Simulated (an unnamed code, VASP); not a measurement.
This is a calculation of CaSe for VASP 6.6.1.

The input POSCAR:

```
CaSe
1.0
    0.0000000000      3.0139755031      3.0139755031
    3.0139755031      0.0000000000      3.0139755031
    3.0139755031      3.0139755031      0.0000000000
Se Ca
1 1
Direct
    0.5000000000      0.5000000000      0.5000000000
    0.0000000000      0.0000000000      0.0000000000
```

INCAR.step1

```
SYSTEM = CaSe
  PREC = Accurate
  ENCUT = 520
  EDIFF = 1E-5
  ISMEAR = -1
  SIGMA = 0.05
  LREAL = .False.
  LASPH = .True.
  NELM = 60
  ALGO = Normal
  ISIF = 2
  LWAVE = .True.
  LCHARG = .False.
  GGA = PE
  NBANDS = 15
```

The input INCAR.step2:

```
SYSTEM = CaSe
  PREC = Accurate
  ENCUT = 520
  EDIFF = 1E-6
  ISMEAR = -1
  SIGMA = 0.05
  LREAL = .False.
  LASPH = .True.
  NELM = 60
  ALGO = Normal
  ISIF = 2
  LWAVE = .False.
  LCHARG = .False.
  GGA = PE
  LHFCALC = .True.
  HFSCREEN = 0.2079
  PRECFOCK = Normal
  ISTART = 1
  NBANDS = 15
```

KPOINTS

```
Automatic mesh
0
Gamma
  6 6 6
  0 0 0
```

Potentials or basis: VASP PAW PBE potentials, release 64 (Se, Ca_sv).

The run is started by

```sh
$ cat potpaw_PBE.64/Se/POTCAR potpaw_PBE.64/Ca_sv/POTCAR > POTCAR
$ cp INCAR.step1 INCAR
$ mpirun -np 1 vasp_std > vasp.out
$ cp INCAR.step2 INCAR
$ mpirun -np 1 vasp_std > vasp.out
```

Set up the same calculation for the unnamed code. Potentials there: unnamed-code PAW.

As run (the cutoff follows the program's own potentials):

File input:

```
crystal:
  lattice:
    - [0.0, 3.0139755031, 3.0139755031]
    - [3.0139755031, 0.0, 3.0139755031]
    - [3.0139755031, 3.0139755031, 0.0]
  atoms:
    - { symbol: Se, position: [0.5, 0.5, 0.5] }
    - { symbol: Ca, position: [0.0, 0.0, 0.0] }
hamiltonian:
  xc: hse06
  pseudopotentials: { kind: paw }
kpoints:
  mp_grid: { grid: [6, 6, 6] }
scf:
  occupations: { method: fermi_dirac, width: 0.05 }
output:
  forces: true
  stress: true
  eigenvalues: true
```

Both were run:

|  | VASP | unnamed code | unnamed code less VASP |
| --- | --- | --- | --- |
| gap on the k mesh at the Fermi level (eV) | 3.12 | 3.11 | -0.010 |
| least direct gap on the mesh (eV) | 3.97 | 3.97 | +0.002 |
| pressure (GPa) | -2.0 | -2.0 | -0.04 |

VASP's potentials hold 16 valence electrons a cell and the unnamed code's 26, so a difference there can come from the potentials and not from the codes.

How long it took:

|  | VASP | unnamed code |
| --- | --- | --- |
| wall time | not given | 18 s |
| run on | 1 core | 2 threads |
| processor | Intel Xeon 8259CL | AMD EPYC 7R13 (Zen 3) |
| GPUs | none | 1 NVIDIA H100 GPU |
| launch command | `mpirun -np 1 vasp_std > vasp.out` | not recorded |

Each run was timed once on a shared host, so it is rough. A time includes anything else that the run computed. The unnamed code was a development build. These times show the scale of the cost.
